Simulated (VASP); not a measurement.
# Ge3Pd in VASP: notebook

The runs below take Ge3Pd through single point, with PBEsol, PBE.

Everything below comes from runs of VASP 6.6.1. Logs are shortened: lines on timing, memory, paths and dates and some standing lists are left out, and cuts for length are marked.

### Step 1. The cell of the first run

It takes space group Pm-3m (No. 221, cubic). Conventional cell: a = 4.169 Å, b = 4.169 Å, c = 4.169 Å, α = 90.00°, β = 90.00°, γ = 90.00°. Pd (site symmetry m-3m) has 12 Ge at 2.95 Å within 3.9 Å. Ge (site symmetry 4/mmm) has 4 Pd at 2.95 Å and 8 Ge at 2.95 Å within 3.9 Å.

### Step 2. Single point, PBEsol (18.12 Å³/atom)

Contents of INCAR:

```
SYSTEM = Ge3Pd
  PREC = Accurate
  ENCUT = 520
  EDIFF = 1E-6
  ISMEAR = -1
  SIGMA = 0.05
  LREAL = .FALSE.
  LASPH = .TRUE.
  NELM = 60
  ALGO = Normal
  ISIF = 2
  LWAVE = .FALSE.
  LCHARG = .FALSE.
  GGA = PS
  NBANDS = 34
```

Contents of KPOINTS:

```
Automatic mesh
0
G
  7 7 7
  0 0 0
```

Contents of POSCAR:

```
Ge3Pd
1.0
    4.1694544153      0.0000000000      0.0000000000
    0.0000000000      4.1694544153      0.0000000000
    0.0000000000      0.0000000000      4.1694544153
Pd Ge
1 3
Direct
    0.0000000000      0.0000000000      0.0000000000
    0.5000000000      0.5000000000      0.0000000000
    0.5000000000      0.0000000000      0.5000000000
    0.0000000000      0.5000000000      0.5000000000
```

Potentials or basis: VASP PAW PBE potentials, release 64 (Pd, Ge_d).

Launch:

```console
cat potpaw_PBE.64/Pd/POTCAR potpaw_PBE.64/Ge_d/POTCAR > POTCAR
mpirun -np 1 vasp_std > vasp.out
```

OUTCAR:

```text
SYSTEM = Ge3Pd
   PREC = Accurate
   ENCUT = 520
   EDIFF = 1E-6
   ISMEAR = -1
   LREAL = .FALSE.
   LASPH = .TRUE.
   NELM = 60
   ISIF = 2
   GGA = PS

 ion  position               nearest neighbor table
   1  0.000  0.000  0.000-   2 2.95   3 2.95   4 2.95   3 2.95   4 2.95   2 2.95   4 2.95   4 2.95
                             2 2.95   3 2.95   3 2.95   2 2.95
   2  0.500  0.500  0.000-   1 2.95   1 2.95   1 2.95   1 2.95
   3  0.500  0.000  0.500-   1 2.95   1 2.95   1 2.95   1 2.95
   4  0.000  0.500  0.500-   1 2.95   1 2.95   1 2.95   1 2.95

  LATTYP: Found a simple cubic cell.
 ALAT       =     4.1694544153

  Lattice vectors:

 A1 = (   4.1694544153,   0.0000000000,   0.0000000000)
 A2 = (   0.0000000000,   4.1694544153,   0.0000000000)
 A3 = (   0.0000000000,   0.0000000000,   4.1694544153)

Analysis of symmetry for initial positions (statically):
=====================================================================
 Subroutine PRICEL returns:
 Original cell was already a primitive cell.

 Routine SETGRP: Setting up the symmetry group for a
 simple cubic supercell.

 Subroutine GETGRP returns: Found 48 space group operations
 (whereof 48 operations were pure point group operations)
 out of a pool of 48 trial point group operations.

The static configuration has the point symmetry O_h .

Analysis of symmetry for dynamics (positions and initial velocities):
=====================================================================
 Subroutine PRICEL returns:
 Original cell was already a primitive cell.

 Routine SETGRP: Setting up the symmetry group for a
 simple cubic supercell.

 Subroutine GETGRP returns: Found 48 space group operations
 (whereof 48 operations were pure point group operations)
 out of a pool of 48 trial point group operations.

The dynamic configuration has the point symmetry O_h .

 Subroutine INISYM returns: Found 48 space group operations
 (whereof 48 operations are pure point group operations),
 and found     1 'primitive' translations

----------------------------------------------------------------------------------------

                                     Primitive cell

  volume of cell :      72.4833
[... 82 lines left out ...]
   ISPIN  =      1    spin polarized calculation?
   LNONCOLLINEAR =      F non collinear calculations
   LSORBIT =      F    spin-orbit coupling
   LASPH  =      T    aspherical Exc in radial PAW
   ENCUT  =  520.0 eV  38.22 Ry    6.18 a.u.   7.75  7.75  7.75*2*pi/ulx,y,z
   NELM   =     60;   NELMIN=  2; NELMDL= -5     # of ELM steps
   EDIFF  = 0.1E-05   stopping-criterion for ELM
   LREAL  =      F    real-space projection
   EDIFFG = 0.1E-04   stopping-criterion for IOM
   NSW    =      0    number of steps for IOM
   IBRION =     -1    ionic relax: 0-MD 1-quasi-New 2-CG
   NFREE  =      0    steps in history (QN), initial steepest desc. (CG)
   ISIF   =      2    stress and relaxation
   ISYM   =      2    0-nonsym 1-usesym 2-fastsym
   POTIM  = 0.5000    time-step for ionic-motion
   TEBEG  =    0.0;   TEEND  =   0.0 temperature during run
   PSTRESS=    0.0 pullay stress
   NELECT =      52.0000    total number of electrons
   NUPDOWN=      -1.0000    fix difference up-down
   EMIN   =  10.00;   EMAX   =-10.00  energy-range for DOS
   EFERMI =   0.00;   METHOD = LEGACY
   ISMEAR =    -1;   SIGMA  =   0.05  broadening in eV -4-tet -1-fermi 0-gaus
   EFERMI_NEDOS =   21; number of points for ismear=-14 and -15
   IALGO  =     38    algorithm
   IMIX   =      4    mixing-type and parameters
     AMIX     =   0.40;   BMIX     =  1.00
     AMIX_MAG =   1.60;   BMIX_MAG =  1.00
  volume/ion in A,a.u.               =      18.12       122.29
  Fermi-wavevector in a.u.,A,eV,Ry     =   1.465537  2.769463 29.222566  2.147798
  Thomas-Fermi vector in A             =   2.581382
   LORBIT       =      0    0 simple, 1 ext, 2 COOP (PROOUT), +10 PAW based schemes
   GGA     = PS    functional components
   LHFCALC =     F    Hartree Fock is set to
   AEXX    =    0.0000 exact exchange contribution
   IVDW    =     0    specifies the selected vdW correction
   LEPSILON=     F    determine dielectric tensor
   LRPA    =     F    only Hartree local field effects (RPA)
 non-spin polarized calculation
  energy-cutoff  :      520.00
  volume of cell :       72.48
 maximum number of plane-waves:      1965
 NGX is ok and might be reduce to    32
   NGX = 15   NGY = 15   NGZ = 15

 number of electron      52.0000088 magnetization

 Free energy of the ion-electron system (eV)
  ---------------------------------------------------
  ext. energy  EPLUGINS =         0.00000000
  ---------------------------------------------------
  free energy    TOTEN  =       -20.52719118 eV

  energy without entropy =      -20.50856770  energy(sigma->0) =      -20.51787944

 E-fermi :   7.1420     XC(G=0): -11.7557

 val. band max:        7.1190903907   @ k =   0.4286   0.0000   0.0000
 cond. band min:       7.2302477823   @ k =   0.4286   0.4286   0.0000
 fundamental gap:      0.1111573915
 Fermi energy:         7.1419943625

 k-point     1 :       0.0000    0.0000    0.0000
  band No.  band energies     occupation
      1     -17.5171      2.00000
      2     -17.5171      2.00000
      3     -17.5171      2.00000
      4     -17.5068      2.00000
      5     -17.4553      2.00000
      6     -17.4553      2.00000
[... 729 lines left out ...]
     33      14.4956      0.00000
     34      18.7469      0.00000

------------------------ aborting loop because EDIFF is reached ----------------------------------------

  FORCE on cell =-STRESS in cart. coord.  units (eV):
  Direction    XX          YY          ZZ          XY          YZ          ZX
  --------------------------------------------------------------------------------------
  -------------------------------------------------------------------------------------
  Total       -2.7249335     -2.7249335     -2.7249335      0.0000000      0.0000000      0.0000000
  in kB      -60.2322109    -60.2322109    -60.2322109      0.0000000      0.0000000      0.0000000
  external PRESSURE =     -60.2322109 kB  Pullay stress =       0.0000000 kB

 VOLUME and BASIS-vectors are now :
 -----------------------------------------------------------------------------
  energy-cutoff  :      520.00
  volume of cell :       72.48
      direct lattice vectors                 reciprocal lattice vectors
     4.169454415  0.000000000  0.000000000     0.239839533  0.000000000  0.000000000
     0.000000000  4.169454415  0.000000000     0.000000000  0.239839533  0.000000000
     0.000000000  0.000000000  4.169454415     0.000000000  0.000000000  0.239839533

 POSITION                                       TOTAL-FORCE (eV/Angst)
 -----------------------------------------------------------------------------------
      0.00000      0.00000      0.00000         0.000000      0.000000      0.000000
      2.08473      2.08473      0.00000         0.000000      0.000000      0.000000
      2.08473      0.00000      2.08473         0.000000      0.000000      0.000000
      0.00000      2.08473      2.08473         0.000000      0.000000      0.000000
 -----------------------------------------------------------------------------------
    total drift:                                0.000000     -0.000000     -0.000000

  FREE ENERGIE OF THE ION-ELECTRON SYSTEM (eV)
  ---------------------------------------------------
  free  energy   TOTEN  =       -20.5271911779 eV

  energy  without entropy=      -20.5085677034  energy(sigma->0) =      -20.51787944
```

OSZICAR:

```text
N       E                     dE             d eps       ncg     rms          rms(c)
DAV:   1     0.442342847519E+03    0.44234E+03   -0.24921E+04  1680   0.407E+03
DAV:   2     0.539889878814E+02   -0.38835E+03   -0.37436E+03  1360   0.792E+02
DAV:   3    -0.171847186461E+02   -0.71174E+02   -0.69788E+02  1534   0.195E+02
DAV:   4    -0.206560556735E+02   -0.34713E+01   -0.34533E+01  1518   0.483E+01
DAV:   5    -0.207385137977E+02   -0.82458E-01   -0.82426E-01  1548   0.803E+00    0.504E+00
DAV:   6    -0.206220399889E+02    0.11647E+00   -0.11035E+00  1446   0.726E+00    0.316E+00
DAV:   7    -0.205427935396E+02    0.79246E-01   -0.22556E-01  1492   0.394E+00    0.176E+00
DAV:   8    -0.205285170317E+02    0.14277E-01   -0.58883E-02  1570   0.160E+00    0.250E-01
DAV:   9    -0.205272451811E+02    0.12719E-02   -0.63534E-03  1662   0.940E-01    0.136E-01
DAV:  10    -0.205271873435E+02    0.57838E-04   -0.89281E-04  1560   0.347E-01    0.332E-02
DAV:  11    -0.205271911005E+02   -0.37570E-05   -0.63003E-05  1480   0.736E-02    0.123E-02
DAV:  12    -0.205271911779E+02   -0.77425E-07   -0.58452E-06  1304   0.224E-02
   1 F= -.20527191E+02 E0= -.20517879E+02  d E =-.186235E-01
```

stdout:

```text
POSCAR found type information on POSCAR PdGe
 POSCAR found :  2 types and       4 ions
 scaLAPACK will be used
 -----------------------------------------------------------------------------
|                                                                             |
|                                                                             |
|     You enforced a specific xc type in the INCAR file but a different       |
|     I HOPE YOU KNOW WHAT YOU ARE DOING!                                     |
|                                                                             |
 -----------------------------------------------------------------------------

 LDA part: xc-table for (Slater+PW92), standard interpolation
 POSCAR, INCAR and KPOINTS ok, starting setup
 FFT: planning ... GRIDC
 FFT: planning ... GRID_SOFT
 FFT: planning ... GRID
 WAVECAR not read
 entering main loop
```

Wall time 47 s (1 thread of AMD EPYC 7R43 (Zen 3), shared host); peak memory 0.16 GiB.

What came out:

```yaml
Free_energy: -20.5272 eV
Pressure: -6.0 GPa
Band_gap_on_the_k_mesh: zero (bands 26 and 27 overlap by 1.49 eV)
```

Caveat: the cell stands under tension; the PAW data sets were made with another functional, which shifts forces and pressure a little.

### Step 3. Single point, PBEsol (18.48 Å³/atom)

This run uses another cell than the first one, of 18.48 Å³/atom.

Contents of INCAR:

```
PREC = Accurate ; ENCUT = 520
EDIFF = 1E-6 ; ISMEAR = -1
SIGMA = 0.05 ; LREAL = F
LASPH = T ; NELM = 60
ALGO = Normal ; ISIF = 2
LWAVE = F ; LCHARG = F
GGA = PS ; NBANDS = 34
```

Contents of KPOINTS:

```
Automatic mesh
0
Gamma
  7 7 7
```

Contents of POSCAR:

```
Ge3Pd
1.0
    4.1965295533      0.0000000000      0.0000000000
    0.0000000000      4.1965295533      0.0000000000
    0.0000000000      0.0000000000      4.1965295533
Pd Ge
1 3
Direct
    0.0000000000      0.0000000000      0.0000000000
    0.5000000000      0.5000000000      0.0000000000
    0.5000000000      0.0000000000      0.5000000000
    0.0000000000      0.5000000000      0.5000000000
```

Potentials or basis: VASP PAW PBE potentials, release 64 (Pd, Ge_d).

Launch:

```console
cat potpaw_PBE.64/Pd/POTCAR potpaw_PBE.64/Ge_d/POTCAR > POTCAR
mpirun -np 1 vasp_std > vasp.out
```

OUTCAR:

```text
PREC = Accurate
   ENCUT = 520
   EDIFF = 1E-6
   ISMEAR = -1
   LREAL = F
   LASPH = T
   NELM = 60
   ISIF = 2
   GGA = PS

 ion  position               nearest neighbor table
   1  0.000  0.000  0.000-   2 2.97   3 2.97   4 2.97   3 2.97   4 2.97   2 2.97   4 2.97   4 2.97
                             2 2.97   3 2.97   3 2.97   2 2.97
   2  0.500  0.500  0.000-   1 2.97   1 2.97   1 2.97   1 2.97
   3  0.500  0.000  0.500-   1 2.97   1 2.97   1 2.97   1 2.97
   4  0.000  0.500  0.500-   1 2.97   1 2.97   1 2.97   1 2.97

  LATTYP: Found a simple cubic cell.
 ALAT       =     4.1965295533

  Lattice vectors:

 A1 = (   4.1965295533,   0.0000000000,   0.0000000000)
 A2 = (   0.0000000000,   4.1965295533,   0.0000000000)
 A3 = (   0.0000000000,   0.0000000000,   4.1965295533)

Analysis of symmetry for initial positions (statically):
=====================================================================
 Subroutine PRICEL returns:
 Original cell was already a primitive cell.

 Routine SETGRP: Setting up the symmetry group for a
 simple cubic supercell.

[... 163 lines left out ...]
  energy without entropy =      -20.44756169  energy(sigma->0) =      -20.45745876

 E-fermi :   6.8973     XC(G=0): -11.6539

 val. band max:        6.8720919084   @ k =   0.4286   0.4286   0.1429
 cond. band min:       6.9615852116   @ k =   0.2857   0.1429   0.0000
 fundamental gap:      0.0894933032
 Fermi energy:         6.8972576720

 k-point     1 :       0.0000    0.0000    0.0000
  band No.  band energies     occupation
      1     -17.7372      2.00000
      2     -17.7372      2.00000
      3     -17.7372      2.00000
      4     -17.7273      2.00000
      5     -17.6778      2.00000
      6     -17.6778      2.00000
[... 729 lines left out ...]
     33      14.1265      0.00000
     34      18.4174      0.00000

------------------------ aborting loop because EDIFF is reached ----------------------------------------

  FORCE on cell =-STRESS in cart. coord.  units (eV):
  Direction    XX          YY          ZZ          XY          YZ          ZX
  --------------------------------------------------------------------------------------
  -------------------------------------------------------------------------------------
  Total       -3.3735619     -3.3735619     -3.3735619      0.0000000     -0.0000000     -0.0000000
  in kB      -73.1355288    -73.1355288    -73.1355288      0.0000000     -0.0000000     -0.0000000
  external PRESSURE =     -73.1355288 kB  Pullay stress =       0.0000000 kB

 VOLUME and BASIS-vectors are now :
 -----------------------------------------------------------------------------
  energy-cutoff  :      520.00
  volume of cell :       73.90
      direct lattice vectors                 reciprocal lattice vectors
     4.196529553  0.000000000  0.000000000     0.238292138  0.000000000  0.000000000
     0.000000000  4.196529553  0.000000000     0.000000000  0.238292138  0.000000000
     0.000000000  0.000000000  4.196529553     0.000000000  0.000000000  0.238292138

 POSITION                                       TOTAL-FORCE (eV/Angst)
 -----------------------------------------------------------------------------------
      0.00000      0.00000      0.00000         0.000000      0.000000      0.000000
      2.09826      2.09826      0.00000         0.000000      0.000000      0.000000
      2.09826      0.00000      2.09826         0.000000      0.000000      0.000000
      0.00000      2.09826      2.09826         0.000000      0.000000      0.000000
 -----------------------------------------------------------------------------------
    total drift:                                0.000000     -0.000000     -0.000000

  FREE ENERGIE OF THE ION-ELECTRON SYSTEM (eV)
  ---------------------------------------------------
  free  energy   TOTEN  =       -20.4673558354 eV

  energy  without entropy=      -20.4475616925  energy(sigma->0) =      -20.45745876
```

Run time: 58 s. Hardware: 1 thread of AMD EPYC 7R43 (Zen 3), shared host; peak memory 0.16 GiB.

What came out:

- Free energy: -20.4674 eV
- Pressure: -7.3 GPa
- Band gap on the k mesh: zero (bands 26 and 27 overlap by 1.48 eV)

Caveat: the cell stands under tension; the PAW data sets were made with another functional, which shifts forces and pressure a little.

### Step 4. Single point, PBEsol (18.83 Å³/atom)

This run uses another cell than the first one, of 18.83 Å³/atom.

Contents of INCAR:

```
SYSTEM = Ge3Pd
  ALGO = Normal
  EDIFF = 1E-6
  ENCUT = 520
  GGA = PS
  ISIF = 2
  ISMEAR = -1
  LASPH = .TRUE.
  LCHARG = .FALSE.
  LREAL = .FALSE.
  LWAVE = .FALSE.
  NBANDS = 34
  NELM = 100
  PREC = Accurate
  SIGMA = 0.05
```

Contents of KPOINTS:

```
k-points
0
G
  7 7 7
  0 0 0
```

Contents of POSCAR:

```
Ge3Pd
1.0
    4.2232597616      0.0000000000      0.0000000000
    0.0000000000      4.2232597616      0.0000000000
    0.0000000000      0.0000000000      4.2232597616
Pd Ge
1 3
Direct
    0.0000000000      0.0000000000      0.0000000000
    0.5000000000      0.5000000000      0.0000000000
    0.5000000000      0.0000000000      0.5000000000
    0.0000000000      0.5000000000      0.5000000000
```

Potentials or basis: VASP PAW PBE potentials, release 64 (Pd, Ge_d).

Launch:

```console
cat potpaw_PBE.64/Pd/POTCAR potpaw_PBE.64/Ge_d/POTCAR > POTCAR
mpirun -np 1 vasp_std > vasp.out
```

OUTCAR:

```text
SYSTEM = Ge3Pd
   EDIFF = 1E-6
   ENCUT = 520
   GGA = PS
   ISIF = 2
   ISMEAR = -1
   LASPH = .TRUE.
   LREAL = .FALSE.
   NELM = 100
   PREC = Accurate

 ion  position               nearest neighbor table
   1  0.000  0.000  0.000-   2 2.99   3 2.99   4 2.99   3 2.99   4 2.99   2 2.99   4 2.99   4 2.99
                             2 2.99   3 2.99   3 2.99   2 2.99
   2  0.500  0.500  0.000-   1 2.99   1 2.99   1 2.99   1 2.99
   3  0.500  0.000  0.500-   1 2.99   1 2.99   1 2.99   1 2.99
   4  0.000  0.500  0.500-   1 2.99   1 2.99   1 2.99   1 2.99

  LATTYP: Found a simple cubic cell.
 ALAT       =     4.2232597616

  Lattice vectors:

 A1 = (   4.2232597616,   0.0000000000,   0.0000000000)
 A2 = (   0.0000000000,   4.2232597616,   0.0000000000)
 A3 = (   0.0000000000,   0.0000000000,   4.2232597616)

Analysis of symmetry for initial positions (statically):
=====================================================================
 Subroutine PRICEL returns:
 Original cell was already a primitive cell.

[... 164 lines left out ...]
  free energy    TOTEN  =       -20.39663568 eV

  energy without entropy =      -20.37572238  energy(sigma->0) =      -20.38617903

 E-fermi :   6.6619     XC(G=0): -11.5548

 val. band max:        6.6387536114   @ k =   0.4286   0.4286   0.1429
 cond. band min:       6.7029455798   @ k =   0.2857   0.1429   0.0000
 fundamental gap:      0.0641919684
 Fermi energy:         6.6619444939

 k-point     1 :       0.0000    0.0000    0.0000
  band No.  band energies     occupation
      1     -17.9497      2.00000
      2     -17.9497      2.00000
      3     -17.9497      2.00000
      4     -17.9403      2.00000
      5     -17.8927      2.00000
      6     -17.8927      2.00000
[... 729 lines left out ...]
     33      13.7707      0.00000
     34      18.0978      0.00000

------------------------ aborting loop because EDIFF is reached ----------------------------------------

  FORCE on cell =-STRESS in cart. coord.  units (eV):
  Direction    XX          YY          ZZ          XY          YZ          ZX
  --------------------------------------------------------------------------------------
  -------------------------------------------------------------------------------------
  Total       -3.9769632     -3.9769632     -3.9769632      0.0000000      0.0000000     -0.0000000
  in kB      -84.5899501    -84.5899501    -84.5899501      0.0000000      0.0000000     -0.0000000
  external PRESSURE =     -84.5899501 kB  Pullay stress =       0.0000000 kB

 VOLUME and BASIS-vectors are now :
 -----------------------------------------------------------------------------
  energy-cutoff  :      520.00
  volume of cell :       75.33
      direct lattice vectors                 reciprocal lattice vectors
     4.223259762  0.000000000  0.000000000     0.236783920  0.000000000  0.000000000
     0.000000000  4.223259762  0.000000000     0.000000000  0.236783920  0.000000000
     0.000000000  0.000000000  4.223259762     0.000000000  0.000000000  0.236783920

 POSITION                                       TOTAL-FORCE (eV/Angst)
 -----------------------------------------------------------------------------------
      0.00000      0.00000      0.00000         0.000000      0.000000      0.000000
      2.11163      2.11163      0.00000         0.000000      0.000000      0.000000
      2.11163      0.00000      2.11163         0.000000      0.000000      0.000000
      0.00000      2.11163      2.11163         0.000000      0.000000      0.000000
 -----------------------------------------------------------------------------------
    total drift:                                0.000000     -0.000000     -0.000000

  FREE ENERGIE OF THE ION-ELECTRON SYSTEM (eV)
  ---------------------------------------------------
  free  energy   TOTEN  =       -20.3966356779 eV

  energy  without entropy=      -20.3757223812  energy(sigma->0) =      -20.38617903
```

It took 56 s on 1 thread of AMD EPYC 7R43 (Zen 3), shared host; peak memory 0.16 GiB.

What came out:

| Quantity | Value |
| --- | --- |
| Free energy | -20.3966 eV |
| Pressure | -8.5 GPa |
| Band gap on the k mesh | zero (bands 26 and 27 overlap by 1.49 eV) |

Caveat: the cell stands under tension; the PAW data sets were made with another functional, which shifts forces and pressure a little.

[end of part 1 of 3]
